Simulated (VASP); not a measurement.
# HfO2 (Fm-3m) in VASP: a series of runs

Runs on HfO2. Level: PBE. Tasks: single point, relaxation of cell and atoms.

Program: VASP 6.6.1. These are calculated values, not measurements. Logs are shortened: lines on timing, memory, paths and dates and some standing lists are left out, and cuts for length are marked.

**1. The cell of the first run**

The structure is cubic, space group Fm-3m (No. 225). Conventional cell: a = 5.098 Å, b = 5.098 Å, c = 5.098 Å, α = 90.00°, β = 90.00°, γ = 90.00°. Within 2.9 Å of Hf (site symmetry m-3m) lie 8 O at 2.21 Å. Within 2.9 Å of O (site symmetry -43m) lie 4 Hf at 2.21 Å and 6 O at 2.55 Å.

**2. Single point, PBE**

The input, INCAR:

```
ALGO = Normal ; EDIFF = 1E-6
ENCUT = 600 ; GGA = PE
GGA_COMPAT = F ; ISIF = 2
ISMEAR = 0 ; LASPH = T
LCHARG = F ; LREAL = F
LWAVE = F ; NBANDS = 18
NELM = 120 ; PREC = Accurate
SIGMA = 0.02
```

The input, KPOINTS:

```
k-points
0
Gamma
  8 8 8
```

The input, POSCAR:

```
HfO2
1.0
    0.0000000000      2.5490413289      2.5490413289
    2.5490413289      0.0000000000      2.5490413289
    2.5490413289      2.5490413289      0.0000000000
Hf O
1 2
Direct
    0.0000000000      0.0000000000      0.0000000000
    0.2500000000      0.2500000000      0.2500000000
    0.7500000000      0.7500000000      0.7500000000
```

Potentials or basis: VASP PAW PBE potentials, release 64 (Hf_pv, O).

The run is started by

```bash
$ cat potpaw_PBE.64/Hf_pv/POTCAR potpaw_PBE.64/O/POTCAR > POTCAR
$ mpirun -np 1 vasp_std > vasp.out
```

OUTCAR:

```text
EDIFF = 1E-6
   ENCUT = 600
   GGA = PE
   ISIF = 2
   ISMEAR = 0
   LASPH = T
   LREAL = F
   NELM = 120
   PREC = Accurate

 ion  position               nearest neighbor table
   1  0.000  0.000  0.000-   3 2.21   3 2.21   3 2.21   2 2.21   3 2.21   2 2.21   2 2.21   2 2.21

   2  0.250  0.250  0.250-   1 2.21   1 2.21   1 2.21   1 2.21
   3  0.750  0.750  0.750-   1 2.21   1 2.21   1 2.21   1 2.21

  LATTYP: Found a face centered cubic cell.
 ALAT       =     5.0980826578

  Lattice vectors:

 A1 = (   0.0000000000,   2.5490413289,   2.5490413289)
 A2 = (   2.5490413289,   0.0000000000,   2.5490413289)
 A3 = (   2.5490413289,   2.5490413289,   0.0000000000)

Analysis of symmetry for initial positions (statically):
=====================================================================
 Subroutine PRICEL returns:
 Original cell was already a primitive cell.

 Routine SETGRP: Setting up the symmetry group for a
 face centered cubic supercell.

 Subroutine GETGRP returns: Found 48 space group operations
 (whereof 48 operations were pure point group operations)
 out of a pool of 48 trial point group operations.

The static configuration has the point symmetry O_h .

Analysis of symmetry for dynamics (positions and initial velocities):
=====================================================================
 Subroutine PRICEL returns:
 Original cell was already a primitive cell.

 Routine SETGRP: Setting up the symmetry group for a
 face centered cubic supercell.

 Subroutine GETGRP returns: Found 48 space group operations
 (whereof 48 operations were pure point group operations)
 out of a pool of 48 trial point group operations.

The dynamic configuration has the point symmetry O_h .

 Subroutine INISYM returns: Found 48 space group operations
 (whereof 48 operations are pure point group operations),
 and found     1 'primitive' translations

----------------------------------------------------------------------------------------

                                     Primitive cell

  volume of cell :      33.1254

  direct lattice vectors                    reciprocal lattice vectors
     0.000000000  2.549041329  2.549041329    -0.196152175  0.196152175  0.196152175
     2.549041329  0.000000000  2.549041329     0.196152175 -0.196152175  0.196152175
     2.549041329  2.549041329  0.000000000     0.196152175  0.196152175 -0.196152175

  length of vectors
     3.604888818  3.604888818  3.604888818     0.339745533  0.339745533  0.339745533

  position of ions in fractional coordinates (direct lattice)
     0.000000000  0.000000000  0.000000000
     0.250000000  0.250000000  0.250000000
     0.750000000  0.750000000  0.750000000

  ion indices of the primitive-cell ions
   primitive index   ion index
                 1           1
                 2           2
                 3           3

----------------------------------------------------------------------------------------

 KPOINTS: k-points

Automatic generation of k-mesh.
 Grid dimensions read from file:
 generate k-points for:    8    8    8

 Generating k-lattice:

  Cartesian coordinates                     Fractional coordinates (reciprocal lattice)
    -0.024519022  0.024519022  0.024519022     0.125000000  0.000000000  0.000000000
     0.024519022 -0.024519022  0.024519022     0.000000000  0.125000000  0.000000000
     0.024519022  0.024519022 -0.024519022     0.000000000  0.000000000  0.125000000

  Length of vectors
     0.042468192  0.042468192  0.042468192

  Shift w.r.t. Gamma in fractional coordinates (k-lattice)
     0.000000000  0.000000000  0.000000000

 Subroutine IBZKPT returns following result:
 ===========================================

 Found     29 irreducible k-points:

 Following reciprocal coordinates:
            Coordinates               Weight
  0.000000  0.000000  0.000000      1.000000
  0.125000  0.000000  0.000000      8.000000
  0.250000  0.000000  0.000000      8.000000
  0.375000  0.000000  0.000000      8.000000
  0.500000  0.000000  0.000000      4.000000
  0.125000  0.125000  0.000000      6.000000
[... 16 lines left out ...]
  0.500000  0.250000  0.125000     48.000000
 -0.375000  0.250000  0.125000     24.000000
 [... further k-points ...]
   k-points           NKPTS =     29   k-points in BZ     NKDIM =     29   number of bands    NBANDS=     18
   number of dos      NEDOS =    301   number of ions     NIONS =      3
   total plane-waves  NPLWV =  27000
   dimension x,y,z NGX =    30 NGY =   30 NGZ =   30
   dimension x,y,z NGXF=    60 NGYF=   60 NGZF=   60
   ions per type =               1   2
   NGX,Y,Z   is equivalent  to a cutoff of  13.84, 13.84, 13.84 a.u.
   NGXF,Y,Z  is equivalent  to a cutoff of  27.67, 27.67, 27.67 a.u.
 SYSTEM =  unknown system
   PREC   = accura    normal or accurate (medium, high low for compatibility)
   ISTART =      0    job   : 0-new  1-cont  2-samecut
   ICHARG =      2    charge: 1-file 2-atom 10-const
   ISPIN  =      1    spin polarized calculation?
   LNONCOLLINEAR =      F non collinear calculations
   LSORBIT =      F    spin-orbit coupling
   LASPH  =      T    aspherical Exc in radial PAW
   ENCUT  =  600.0 eV  44.10 Ry    6.64 a.u.   7.20  7.20  7.20*2*pi/ulx,y,z
   NELM   =    120;   NELMIN=  2; NELMDL= -5     # of ELM steps
   EDIFF  = 0.1E-05   stopping-criterion for ELM
   LREAL  =      F    real-space projection
   EDIFFG = 0.1E-04   stopping-criterion for IOM
   NSW    =      0    number of steps for IOM
   IBRION =     -1    ionic relax: 0-MD 1-quasi-New 2-CG
   NFREE  =      0    steps in history (QN), initial steepest desc. (CG)
   ISIF   =      2    stress and relaxation
   ISYM   =      2    0-nonsym 1-usesym 2-fastsym
   POTIM  = 0.5000    time-step for ionic-motion
   TEBEG  =    0.0;   TEEND  =   0.0 temperature during run
   PSTRESS=    0.0 pullay stress
   NELECT =      22.0000    total number of electrons
   NUPDOWN=      -1.0000    fix difference up-down
   EMIN   =  10.00;   EMAX   =-10.00  energy-range for DOS
   EFERMI =   0.00;   METHOD = LEGACY
   ISMEAR =     0;   SIGMA  =   0.02  broadening in eV -4-tet -1-fermi 0-gaus
   EFERMI_NEDOS =   21; number of points for ismear=-14 and -15
   IALGO  =     38    algorithm
   IMIX   =      4    mixing-type and parameters
     AMIX     =   0.40;   BMIX     =  1.00
     AMIX_MAG =   1.60;   BMIX_MAG =  1.00
  volume/ion in A,a.u.               =      11.04        74.51
  Fermi-wavevector in a.u.,A,eV,Ry     =   1.428331  2.699154 27.757645  2.040129
  Thomas-Fermi vector in A             =   2.548404
   LORBIT       =      0    0 simple, 1 ext, 2 COOP (PROOUT), +10 PAW based schemes
   GGA     = PE    functional components
   LHFCALC =     F    Hartree Fock is set to
   AEXX    =    0.0000 exact exchange contribution
   IVDW    =     0    specifies the selected vdW correction
   LEPSILON=     F    determine dielectric tensor
   LRPA    =     F    only Hartree local field effects (RPA)
 non-spin polarized calculation
 Gauss-broadening in eV      SIGMA  =   0.02
  energy-cutoff  :      600.00
  volume of cell :       33.13
 maximum number of plane-waves:      1124
 NGX is ok and might be reduce to    30
   NGX = 15   NGY = 15   NGZ = 15

 number of electron      21.9999994 magnetization

 Free energy of the ion-electron system (eV)
  ---------------------------------------------------
  ext. energy  EPLUGINS =         0.00000000
  ---------------------------------------------------
  free energy    TOTEN  =       -30.24856514 eV

  energy without entropy =      -30.24856514  energy(sigma->0) =      -30.24856514

 E-fermi :   4.2494     XC(G=0): -11.7499

 val. band max:        4.1360327157   @ k =   0.5000   0.5000   0.0000
 cond. band min:       7.8940231752   @ k =   0.5000   0.5000   0.0000
 fundamental gap:      3.7579904595
 Fermi energy:         4.2494075810

 k-point     1 :       0.0000    0.0000    0.0000
  band No.  band energies     occupation
      1     -25.6270      2.00000
      2     -25.6270      2.00000
      3     -25.6270      2.00000
      4     -14.4923      2.00000
      5     -11.5429      2.00000
      6      -1.1050      2.00000
[... 10 lines left out ...]
     17      14.3502      0.00000
     18      17.5303      0.00000

 k-point     2 :       0.1250    0.0000    0.0000
  band No.  band energies     occupation
      1     -25.6891      2.00000
      2     -25.6338      2.00000
      3     -25.6338      2.00000
      4     -14.2929      2.00000
      5     -11.7055      2.00000
      6      -0.9577      2.00000
[... 10 lines left out ...]
     17      14.0953      0.00000
     18      17.4933      0.00000

 k-point     3 :       0.2500    0.0000    0.0000
  band No.  band energies     occupation
      1     -25.8335      2.00000
      2     -25.6502      2.00000
      3     -25.6502      2.00000
      4     -13.8176      2.00000
      5     -12.0381      2.00000
      6      -0.5925      2.00000
[... 10 lines left out ...]
     17      13.6341      0.00000
     18      16.6334      0.00000

 k-point     4 :       0.3750    0.0000    0.0000
  band No.  band energies     occupation
      1     -25.9711      2.00000
      2     -25.6665      2.00000
      3     -25.6665      2.00000
      4     -13.4006      2.00000
      5     -12.2417      2.00000
      6      -0.2271      2.00000
[... 375 lines left out ...]
      4     -13.4125      2.00000
      5     -12.2844      2.00000
      6      -0.6008      2.00000
[... 10 lines left out ...]
     17      13.8310      0.00000
     18      17.1646      0.00000

 k-point    23 :       0.5000    0.2500    0.1250
  band No.  band energies     occupation
      1     -25.9450      2.00000
      2     -25.7672      2.00000
      3     -25.6896      2.00000
      4     -13.0358      2.00000
      5     -12.4423      2.00000
      6      -0.6048      2.00000
[... 10 lines left out ...]
     17      14.7733      0.00000
     18      16.9908      0.00000

 k-point    24 :      -0.3750    0.2500    0.1250
  band No.  band energies     occupation
      1     -25.9715      2.00000
      2     -25.7875      2.00000
      3     -25.6988      2.00000
      4     -12.9459      2.00000
      5     -12.4259      2.00000
      6      -0.6088      2.00000
[... 10 lines left out ...]
     17      15.0215      0.00000
     18      16.9619      0.00000

 [... further k-points ...]
[... 5 lines left out ...]
  --------------------------------------------------------------------------------------
  -------------------------------------------------------------------------------------
  Total       -0.8133448     -0.8133448     -0.8133448      0.0000000      0.0000000      0.0000000
  in kB      -39.3391204    -39.3391204    -39.3391204      0.0000000      0.0000000      0.0000000
  external PRESSURE =     -39.3391204 kB  Pullay stress =       0.0000000 kB

 VOLUME and BASIS-vectors are now :
 -----------------------------------------------------------------------------
  energy-cutoff  :      600.00
  volume of cell :       33.13
      direct lattice vectors                 reciprocal lattice vectors
     0.000000000  2.549041329  2.549041329    -0.196152175  0.196152175  0.196152175
     2.549041329  0.000000000  2.549041329     0.196152175 -0.196152175  0.196152175
     2.549041329  2.549041329  0.000000000     0.196152175  0.196152175 -0.196152175

 POSITION                                       TOTAL-FORCE (eV/Angst)
 -----------------------------------------------------------------------------------
      0.00000      0.00000      0.00000         0.000000      0.000000      0.000000
      1.27452      1.27452      1.27452        -0.000000      0.000000     -0.000000
      3.82356      3.82356      3.82356         0.000000     -0.000000      0.000000
 -----------------------------------------------------------------------------------
    total drift:                                0.000000     -0.000000      0.000000

  FREE ENERGIE OF THE ION-ELECTRON SYSTEM (eV)
  ---------------------------------------------------
  free  energy   TOTEN  =       -30.2485651369 eV

  energy  without entropy=      -30.2485651369  energy(sigma->0) =      -30.24856514
```

Wall time 28 s (1 thread of Intel Xeon 8481C, shared host); peak memory 0.18 GiB.

What came out:

```
Free energy            : -30.2486 eV
Pressure               : -3.9 GPa
Band gap on the k mesh : 3.76 eV
```

Levels at points of the mesh, in eV from the valence-band top:
```csv
k point,band 8,band 9,band 10,band 11,band 12,band 13,band 14,band 15
"(0.00, 0.00, 0.00)",-5.24,-0.60,-0.60,-0.60,3.84,3.84,5.71,10.21
"(0.50, 0.00, 0.00)",-3.02,-2.69,-1.81,-1.81,4.55,4.55,6.83,9.01
"(0.50, 0.50, 0.00)",-3.42,-1.50,-1.50,0.00,3.76,5.42,6.48,8.01
```

Caveat: the cell stands under tension; spin-orbit coupling is left out, which moves the levels of the heavy elements. A k mesh can miss the band edges.

**3. Relaxation of cell and atoms, PBE**

The input, INCAR:

```
  ALGO = Normal
  EDIFF = 1E-7
  EDIFFG = -0.002
  ENCUT = 600
  GGA = PE
  GGA_COMPAT = False
  IBRION = 2
  ISIF = 3
  ISMEAR = 0
  LASPH = True
  LCHARG = False
  LREAL = False
  LWAVE = False
  NELM = 120
  NELMIN = 4
  NSW = 100
  PREC = Accurate
  SIGMA = 0.02
```

KPOINTS is that of step 2.

The input, POSCAR:

```
HfO2
1.0
    0.0000000000      2.5482641146      2.5482641146
    2.5482641146      0.0000000000      2.5482641146
    2.5482641146      2.5482641146      0.0000000000
Hf O
1 2
Direct
    0.0000000000      0.0000000000      0.0000000000
    0.2500000000      0.2500000000      0.2500000000
    0.7500000000      0.7500000000      0.7500000000
```

Potentials or basis: VASP PAW PBE potentials, release 64 (Hf_pv, O).

The run is started by

```bash
$ cat potpaw_PBE.64/Hf_pv/POTCAR potpaw_PBE.64/O/POTCAR > POTCAR
$ mpirun -np 1 vasp_std > vasp.out
```

Wall time 1.9 min (1 thread of Intel Xeon 8481C, shared host); peak memory 0.18 GiB.

It converged, with:

| Quantity | Value |
| --- | --- |
| Free energy | -30.2550 eV |
| Relaxed volume | 10.87 Å³/atom |
| Relaxed cell | a = 3.586 Å, b = 3.586 Å, c = 3.586 Å, α = 60.00°, β = 60.00°, γ = 60.00° |
| Space group after relaxing (to 0.1 Å) | Fm-3m (No. 225) |
| Energy gained by relaxing | 2.0 meV/atom |
| Ionic steps | 3 |
| Pressure after relaxing | 0.0 GPa |
| Band gap on the k mesh | 3.80 eV |

Step by step:
| step | energy change (eV) | largest force (eV/Å) | pressure (GPa) | volume (Å³) |
| --- | --- | --- | --- | --- |
| 1 | 0.0000 | 0.0000 | -3.72 | 33.10 |
| 2 | 0.0067 | 0.0000 | 5.83 | 31.88 |
| 3 | -0.0059 | 0.0000 | -0.02 | 32.60 |

Final structure:
```
Hf O
1.0
     0.00000    2.53537    2.53537
     2.53537    0.00000    2.53537
     2.53537    2.53537    0.00000
Hf O
1 2
Direct
  0.00000 0.00000 0.00000
  0.25000 0.25000 0.25000
  0.75000 0.75000 0.75000
```

Levels at points of the mesh, in eV from the valence-band top:
```tsv
k point	band 7	band 8	band 9	band 10	band 11	band 12	band 13	band 14	band 15
(0.00, 0.00, 0.00)	-5.34	-5.34	-0.61	-0.61	-0.61	3.88	3.88	5.84	10.42
(0.50, 0.00, 0.00)	-4.30	-3.04	-2.73	-1.83	-1.83	4.61	4.61	6.98	9.07
(0.50, 0.50, 0.00)	-3.46	-3.46	-1.53	-1.53	0.00	3.80	5.50	6.63	8.16
```

Caveat: spin-orbit coupling is left out, which moves the levels of the heavy elements.
